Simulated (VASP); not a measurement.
Input of a VASP 6.6.1 run:

File INCAR:

```
PREC = Accurate
ENCUT = 520
EDIFF = 1E-8
ISMEAR = -1
SIGMA = 0.08
LREAL = False
LASPH = True
NELM = 60
ALGO = Normal
ISIF = 2
LWAVE = False
LCHARG = False
GGA = PS
LEFG = True
NBANDS = 18
```

Contents of KPOINTS:

```
Automatic mesh
0
Gamma
  9 9 9
```

File POSCAR:

```
LaAg
1.0
    3.7600000000      0.0376000000      0.0376000000
    0.0376000000      3.7600000000      0.0376000000
    0.0376000000      0.0376000000      3.7600000000
La Ag
1 1
Direct
    0.5000000000      0.5000000000      0.5000000000
    0.0000000000      0.0000000000      0.0000000000
```

Potentials or basis: VASP PAW PBE potentials, release 64 (La, Ag).

Run with:

```sh
$ cat potpaw_PBE.64/La/POTCAR potpaw_PBE.64/Ag/POTCAR > POTCAR
$ mpirun -np 1 vasp_std > vasp.out
```

Q: Estimate the band gap on the k mesh.

A: Zero (bands 11 and 12 overlap by 2.16 eV).

Q: Predict the pressure.

A: -0.3 GPa.

Electric field gradients, principal values (V/Å²):
```tsv
atom	least	middle	greatest (by size)
1 La	-5.117	-5.117	10.234
2 Ag	4.048	4.048	-8.096
```

Caveat: the cell differs from its parent crystal (equal xy, yz and zx shear strains of +2 %); without QUAD_EFG the Cq values of the log hold for a quadrupole moment of 1 mb, not for the nuclei; the PAW data sets were made with another functional, which shifts forces and pressure a little; spin-orbit coupling is left out, which moves the levels of the heavy elements.

Cost: the VASP run behind this (2 atoms in its input) took 3.1 min of wall time on one MPI rank of AMD EPYC 7R43 (Zen 3). The host was shared, so the time is rough.
